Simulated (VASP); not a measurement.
# WSe2 in VASP: single point with r2SCAN

Aim: the single point of WSe2 with r2SCAN.

All numbers are computed with VASP 6.6.1; they aren't measurements. Logs are shortened: lines on timing, memory, paths and dates and some standing lists are left out, and cuts for length are marked.

## (1) The cell of the first run

The cell holds a slab with vacuum, 9 atoms: a = 3.314 Å, b = 3.314 Å, c = 29.800 Å, α = 90.00°, β = 90.00°, γ = 120.00°.

## (2) Single point, r2SCAN

POSCAR reads:

```
WSe2
1.0
    3.3144241918      0.0000000000      0.0000000000
   -1.6572120959      2.8703755490      0.0000000000
    0.0000000000      0.0000000000     29.8000906678
W Se
3 6
Direct
    0.6798179490      0.3596358979     -0.0022004801
    0.3464846156      0.6929692313      0.7677390466
    0.3464846156      0.6929692313      0.2278599932
    0.3333333333      0.6666666667      0.0557735253
    0.6666666667      0.3333333333      0.8257181835
    0.6666666667      0.3333333333      0.2857987555
    0.3333333333      0.6666666667      0.9442264747
    0.6666666667      0.3333333333      0.7142012445
    0.6666666667      0.3333333333      0.1742818165
```

INCAR.step1 reads:

```
SYSTEM = WSe2
ALGO = Normal ; EDIFF = 1E-4
ENCUT = 520 ; GGA = PE
ISMEAR = 0 ; LASPH = .True.
LCHARG = .False. ; LREAL = .False.
LWAVE = .True. ; NBANDS = 49
NELM = 100 ; PREC = Accurate
SIGMA = 0.05
```

INCAR.step2 reads:

```
SYSTEM = WSe2
ALGO = Normal ; EDIFF = 1E-6
ENCUT = 520 ; ISIF = 2
ISMEAR = 0 ; ISTART = 1
LASPH = .True. ; LCHARG = .True.
LELF = .True. ; LMIXTAU = .True.
LREAL = .False. ; LVHAR = .True.
LWAVE = .False. ; METAGGA = R2SCAN
NBANDS = 49 ; NELM = 100
PREC = Accurate ; SIGMA = 0.05
```

KPOINTS reads:

```
k-points
0
Gamma
  12 12 1
  0 0 0
```

Potentials or basis: VASP PAW PBE potentials, release 64 (W_sv, Se).

The run is started by

```bash
$ cat potpaw_PBE.64/W_sv/POTCAR potpaw_PBE.64/Se/POTCAR > POTCAR
$ cp INCAR.step1 INCAR
$ mpirun -np 1 vasp_std > vasp.out
$ cp INCAR.step2 INCAR
$ mpirun -np 1 vasp_std > vasp.out
```

OUTCAR:

```text
SYSTEM = WSe2
   EDIFF = 1E-6
   ENCUT = 520
   ISIF = 2
   ISMEAR = 0
   ISTART = 1
   LASPH = .True.
   LREAL = .False.
   METAGGA = R2SCAN
   NELM = 100
   PREC = Accurate

 ion  position               nearest neighbor table
   1  0.680  0.360  0.998-   7 2.46   7 2.46   7 2.55   4 2.55   4 2.55   4 2.63
   2  0.346  0.693  0.768-   8 2.43   8 2.52   8 2.52   5 2.52   5 2.61   5 2.61
   3  0.346  0.693  0.228-   9 2.43   6 2.52   9 2.52   9 2.52   6 2.61   6 2.61
   4  0.333  0.667  0.056-   1 2.55   1 2.55   1 2.63
   5  0.667  0.333  0.826-   2 2.52   2 2.61   2 2.61
   6  0.667  0.333  0.286-   3 2.52   3 2.61   3 2.61
   7  0.333  0.667  0.944-   1 2.46   1 2.46   1 2.55
   8  0.667  0.333  0.714-   2 2.43   2 2.52   2 2.52
   9  0.667  0.333  0.174-   3 2.43   3 2.52   3 2.52

  LATTYP: Found a hexagonal cell.
 ALAT       =     3.3144241918
 C/A-ratio  =     8.9910310037

  Lattice vectors:

 A1 = (   3.3144241918,   0.0000000000,   0.0000000000)
 A2 = (  -1.6572120959,   2.8703755490,   0.0000000000)
 A3 = (   0.0000000000,   0.0000000000,  29.8000906678)

Analysis of symmetry for initial positions (statically):
=====================================================================
 Subroutine PRICEL returns:
 Original cell was already a primitive cell.

 Routine SETGRP: Setting up the symmetry group for a
 hexagonal supercell.

 Subroutine GETGRP returns: Found  2 space group operations
 (whereof  2 operations were pure point group operations)
 out of a pool of 24 trial point group operations.

The static configuration has the point symmetry C_1h.

Analysis of symmetry for dynamics (positions and initial velocities):
=====================================================================
 Subroutine PRICEL returns:
 Original cell was already a primitive cell.

 Routine SETGRP: Setting up the symmetry group for a
 hexagonal supercell.

 Subroutine GETGRP returns: Found  2 space group operations
 (whereof  2 operations were pure point group operations)
 out of a pool of 24 trial point group operations.

The dynamic configuration has the point symmetry C_1h.

 Subroutine INISYM returns: Found  2 space group operations
 (whereof  2 operations are pure point group operations),
 and found     1 'primitive' translations

----------------------------------------------------------------------------------------

                                     Primitive cell

  volume of cell :     283.5074

  direct lattice vectors                    reciprocal lattice vectors
     3.314424192  0.000000000  0.000000000     0.301711532  0.174193234  0.000000000
    -1.657212096  2.870375549  0.000000000     0.000000000  0.348386468  0.000000000
     0.000000000  0.000000000 29.800090668     0.000000000  0.000000000  0.033556945

  length of vectors
     3.314424192  3.314424192 29.800090668     0.348386468  0.348386468  0.033556945

  position of ions in fractional coordinates (direct lattice)
     0.679817949  0.359635898  0.997799520
     0.346484616  0.692969231  0.767739047
     0.346484616  0.692969231  0.227859993
     0.333333333  0.666666667  0.055773525
     0.666666667  0.333333333  0.825718184
     0.666666667  0.333333333  0.285798755
     0.333333333  0.666666667  0.944226475
     0.666666667  0.333333333  0.714201245
     0.666666667  0.333333333  0.174281816

  ion indices of the primitive-cell ions
   primitive index   ion index
                 1           1
                 2           2
                 3           3
                 4           4
                 5           5
                 6           6
                 7           7
                 8           8
                 9           9

----------------------------------------------------------------------------------------

 KPOINTS: k-points

Automatic generation of k-mesh.
 Grid dimensions read from file:
 generate k-points for:   12   12    1

 Generating k-lattice:

  Cartesian coordinates                     Fractional coordinates (reciprocal lattice)
     0.025142628  0.014516103  0.000000000     0.083333333  0.000000000  0.000000000
     0.000000000  0.029032206  0.000000000     0.000000000  0.083333333  0.000000000
     0.000000000  0.000000000  0.033556945     0.000000000  0.000000000  1.000000000

  Length of vectors
     0.029032206  0.029032206  0.033556945

  Shift w.r.t. Gamma in fractional coordinates (k-lattice)
     0.000000000  0.000000000  0.000000000

 Subroutine IBZKPT returns following result:
 ===========================================

 Found     43 irreducible k-points:

 Following reciprocal coordinates:
            Coordinates               Weight
  0.000000  0.000000  0.000000      1.000000
  0.083333  0.000000  0.000000      4.000000
  0.000000  0.083333  0.000000      2.000000
  0.166667  0.000000  0.000000      4.000000
  0.000000  0.166667  0.000000      2.000000
  0.250000 -0.000000  0.000000      4.000000
[... 16 lines left out ...]
 -0.083333  0.416667  0.000000      4.000000
 -0.416667  0.333333  0.000000      4.000000
 [... further k-points ...]
   k-points           NKPTS =     43   k-points in BZ     NKDIM =     43   number of bands    NBANDS=     49
   number of dos      NEDOS =    301   number of ions     NIONS =      9
   total plane-waves  NPLWV = 175616
   dimension x,y,z NGX =    28 NGY =   28 NGZ =  224
   dimension x,y,z NGXF=    56 NGYF=   56 NGZF=  448
   ions per type =               3   6
   NGX,Y,Z   is equivalent  to a cutoff of  14.04, 14.04, 12.50 a.u.
   NGXF,Y,Z  is equivalent  to a cutoff of  28.09, 28.09, 24.99 a.u.
 SYSTEM =  WSe2
   PREC   = accura    normal or accurate (medium, high low for compatibility)
   ISTART =      1    job   : 0-new  1-cont  2-samecut
   ICHARG =      0    charge: 1-file 2-atom 10-const
   ISPIN  =      1    spin polarized calculation?
   LNONCOLLINEAR =      F non collinear calculations
   LSORBIT =      F    spin-orbit coupling
   LASPH  =      T    aspherical Exc in radial PAW
   ENCUT  =  520.0 eV  38.22 Ry    6.18 a.u.   6.16  6.16 55.41*2*pi/ulx,y,z
   NELM   =    100;   NELMIN=  2; NELMDL=  0     # of ELM steps
   EDIFF  = 0.1E-05   stopping-criterion for ELM
   LREAL  =      F    real-space projection
   EDIFFG = 0.1E-04   stopping-criterion for IOM
   NSW    =      0    number of steps for IOM
   IBRION =     -1    ionic relax: 0-MD 1-quasi-New 2-CG
   NFREE  =      0    steps in history (QN), initial steepest desc. (CG)
   ISIF   =      2    stress and relaxation
   ISYM   =      2    0-nonsym 1-usesym 2-fastsym
   POTIM  = 0.5000    time-step for ionic-motion
   TEBEG  =    0.0;   TEEND  =   0.0 temperature during run
   PSTRESS=    0.0 pullay stress
   NELECT =      78.0000    total number of electrons
   NUPDOWN=      -1.0000    fix difference up-down
   EMIN   =  10.00;   EMAX   =-10.00  energy-range for DOS
   EFERMI =   0.00;   METHOD = LEGACY
   ISMEAR =     0;   SIGMA  =   0.05  broadening in eV -4-tet -1-fermi 0-gaus
   EFERMI_NEDOS =   21; number of points for ismear=-14 and -15
   IALGO  =     38    algorithm
   IMIX   =      4    mixing-type and parameters
     AMIX     =   0.40;   BMIX     =  1.00
     AMIX_MAG =   1.60;   BMIX_MAG =  1.00
  volume/ion in A,a.u.               =      31.50       212.58
  Fermi-wavevector in a.u.,A,eV,Ry     =   1.064760  2.012104 15.425102  1.133713
  Thomas-Fermi vector in A             =   2.200289
   LORBIT       =      0    0 simple, 1 ext, 2 COOP (PROOUT), +10 PAW based schemes
   METAGGA = R2SCAN    functional components
   LHFCALC =     F    Hartree Fock is set to
   AEXX    =    0.0000 exact exchange contribution
   IVDW    =     0    specifies the selected vdW correction
   LEPSILON=     F    determine dielectric tensor
   LRPA    =     F    only Hartree local field effects (RPA)
 non-spin polarized calculation
 Gauss-broadening in eV      SIGMA  =   0.05
  energy-cutoff  :      520.00
  volume of cell :      283.51
 maximum number of plane-waves:      7692
 NGX is ok and might be reduce to    28

 number of electron      77.9999990 magnetization

 Free energy of the ion-electron system (eV)
  ---------------------------------------------------
  ext. energy  EPLUGINS =         0.00000000
  ---------------------------------------------------
  free energy    TOTEN  =      -244.98925219 eV

  energy without entropy =     -244.98925219  energy(sigma->0) =     -244.98925219

 E-fermi :   2.3771     XC(G=0):  -7.7148

 val. band max:        1.9697494696   @ k =   0.0000   0.0000   0.0000
 cond. band min:       3.3464094909   @ k =   0.3333   0.3333   0.0000
 fundamental gap:      1.3766600214
 Fermi energy:         2.3770630120

 k-point     1 :       0.0000    0.0000    0.0000
  band No.  band energies     occupation
      1     -74.2816      2.00000
      2     -74.2053      2.00000
      3     -74.1240      2.00000
      4     -37.8675      2.00000
      5     -37.7906      2.00000
      6     -37.7681      2.00000
[... 41 lines left out ...]
     48       5.2792      0.00000
     49       5.3545      0.00000

 k-point     2 :       0.0833    0.0000    0.0000
  band No.  band energies     occupation
      1     -74.2809      2.00000
      2     -74.2046      2.00000
      3     -74.1233      2.00000
      4     -37.8645      2.00000
      5     -37.7875      2.00000
      6     -37.7772      2.00000
[... 41 lines left out ...]
     48       5.0825      0.00000
     49       5.3048      0.00000

 k-point     3 :       0.0000    0.0833    0.0000
  band No.  band energies     occupation
      1     -74.2809      2.00000
      2     -74.2046      2.00000
      3     -74.1233      2.00000
      4     -37.8643      2.00000
      5     -37.7877      2.00000
      6     -37.7841      2.00000
[... 1081 lines left out ...]
     48       5.7028      0.00000
     49       6.1805      0.00000

 k-point    24 :      -0.4167    0.3333    0.0000
  band No.  band energies     occupation
      1     -74.2722      2.00000
      2     -74.1959      2.00000
      3     -74.1147      2.00000
      4     -37.9493      2.00000
      5     -37.8887      2.00000
      6     -37.8293      2.00000
[... 41 lines left out ...]
     48       5.6568      0.00000
     49       6.0523      0.00000

 [... further k-points ...]

------------------------ aborting loop because EDIFF is reached ----------------------------------------

  FORCE on cell =-STRESS in cart. coord.  units (eV):
  Direction    XX          YY          ZZ          XY          YZ          ZX
  --------------------------------------------------------------------------------------
  -------------------------------------------------------------------------------------
  Total        0.5599356      1.5829023      1.3662028      0.0000000     -0.7730639      0.0000000
  in kB        3.1643479      8.9454107      7.7207829      0.0000000     -4.3687941      0.0000000
  external PRESSURE =       6.6101805 kB  Pullay stress =       0.0000000 kB

 VOLUME and BASIS-vectors are now :
 -----------------------------------------------------------------------------
  energy-cutoff  :      520.00
  volume of cell :      283.51
      direct lattice vectors                 reciprocal lattice vectors
     3.314424192  0.000000000  0.000000000     0.301711532  0.174193234  0.000000000
    -1.657212096  2.870375549  0.000000000     0.000000000  0.348386468  0.000000000
     0.000000000  0.000000000 29.800090668     0.000000000  0.000000000  0.033556945

 POSITION                                       TOTAL-FORCE (eV/Angst)
 -----------------------------------------------------------------------------------
      1.65721      1.03229     29.73452         0.000000     -1.410820      1.946717
     -0.00000      1.98908     22.87869        -0.000000     -1.474191      1.957962
     -0.00000      1.98908      6.79025         0.000000     -1.472932      1.956598
     -0.00000      1.91358      1.66206        -0.000000      0.610026     -0.796782
      1.65721      0.95679     24.60648         0.000000      0.623327     -0.794728
      1.65721      0.95679      8.51683         0.000000      0.626497     -0.801513
     -0.00000      1.91358     28.13803        -0.000000      0.800793     -1.149943
      1.65721      0.95679     21.28326        -0.000000      0.850738     -1.163121
      1.65721      0.95679      5.19361        -0.000000      0.846561     -1.155188
 -----------------------------------------------------------------------------------
    total drift:                                0.000002      0.000128      0.000177

  FREE ENERGIE OF THE ION-ELECTRON SYSTEM (eV)
  ---------------------------------------------------
  free  energy   TOTEN  =      -244.9892521860 eV

  energy  without entropy=     -244.9892521860  energy(sigma->0) =     -244.98925219
```

It took 71 min on 1 thread of Oxide Virtual Turin-like, shared host; peak memory 0.73 GiB.

Results:

```
Free energy            : -244.9893 eV
Largest force          : 2.451 eV/Å
Band gap on the k mesh : 1.38 eV (least direct gap 1.48 eV)
```

Forces on the atoms (eV/Å):
```
W    0.000 -1.411  1.947
W    0.000 -1.474  1.958
W    0.000 -1.473  1.957
Se   0.000  0.610 -0.797
Se   0.000  0.623 -0.795
Se   0.000  0.626 -0.802
Se   0.000  0.801 -1.150
Se   0.000  0.851 -1.163
Se   0.000  0.847 -1.155
```

Caveat: the cell differs from its parent crystal (all W atoms moved -0.100 Å, as atom 1 towards its neighbour atom 4 (Se) at 2.535 Å); there is no dipole correction, which matters where the two faces differ; the PAW data sets were made with another functional, which shifts forces and pressure a little; spin-orbit coupling is left out, which moves the levels of the heavy elements.
